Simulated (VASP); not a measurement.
A run of VASP 6.6.1:

Contents of INCAR:

```
SYSTEM = Mg16HO16
PREC = Accurate
ENCUT = 520
EDIFF = 1E-6
ISMEAR = -1
SIGMA = 0.01
LREAL = Auto
LASPH = .True.
NELM = 120
ALGO = Normal
ISIF = 2
LWAVE = .False.
LCHARG = .False.
GGA = PE
NELECT = 128.0
NBANDS = 86
GGA_COMPAT = .False.
```

File KPOINTS:

```
Automatic mesh
0
Gamma
  1 1 1
  0 0 0
```

File POSCAR:

```
Mg16HO16
1.0
   -4.2543812300      4.2543812300      4.2543812300
    4.2543812300     -4.2543812300      4.2543812300
    4.2543812300      4.2543812300     -4.2543812300
Mg O H
16 16 1
Direct
   -0.0049496034     -0.0014609645     -0.0005631841
    0.0011979415      0.2509514174      0.7533051992
   -0.0054017256      0.5002544166      0.5011241082
    0.0011644467      0.7524529014      0.2519046700
    0.2481765133      0.0026170668      0.7524399735
    0.2431304211      0.2460273171      0.5031423806
    0.2430981015      0.5022313198      0.2468519964
    0.2482197629      0.7516057746      0.0035215462
    0.4964874763     -0.0011156734      0.5007758790
    0.4982799814      0.2450670130      0.2459014469
    0.4965322536      0.4999528451     -0.0002810044
    0.4904306613      0.7601039552      0.7609247561
    0.7486737384      0.0038077218      0.2498852224
    0.7486885467      0.2489964916      0.0047429929
    0.7609805810      0.4843552772      0.7707493341
    0.7607289580      0.7697376711      0.4852662205
    0.0026215328      0.0056473547      0.5008878812
    0.0014070201      0.2525831471      0.2534817502
    0.0027236628      0.5000602638      0.0066236424
   -0.0211136462      0.7419308072      0.7428464515
    0.2486387427      0.0029260424      0.2517629338
    0.2486235819      0.2508449390      0.0037475485
    0.2471000936      0.5021578661      0.7514982384
    0.2471047946      0.7506674478      0.5030704547
    0.4957347229      0.0014164222      0.0022791799
    0.4980674945      0.2497378450      0.7520219339
    0.5009682689      0.5035752285      0.5040479177
    0.4980868863      0.7512298093      0.2505195097
    0.7447730536     -0.0043001553      0.7474884896
    0.7471262748      0.2500409443      0.5028817081
    0.7471536583      0.5019912144      0.2508276627
    0.7447501361      0.7465729629     -0.0035516328
    0.6550876260      0.6199755869      0.6209918334
```

Potentials or basis: VASP PAW PBE potentials, release 64 (Mg, O, H).

The run is started by

```sh
$ cat potpaw_PBE.64/Mg/POTCAR potpaw_PBE.64/O/POTCAR potpaw_PBE.64/H/POTCAR > POTCAR
$ mpirun -np 1 vasp_gam > vasp.out
```

Hardware: 1 thread of Intel Xeon 8481C (shared host).

Task: Estimate the wall time of this run.

Result: It took 2 min on 1 thread of Intel Xeon 8481C (shared host), peak memory 0.41 GiB. Counts: scf iterations 15, k points 1.
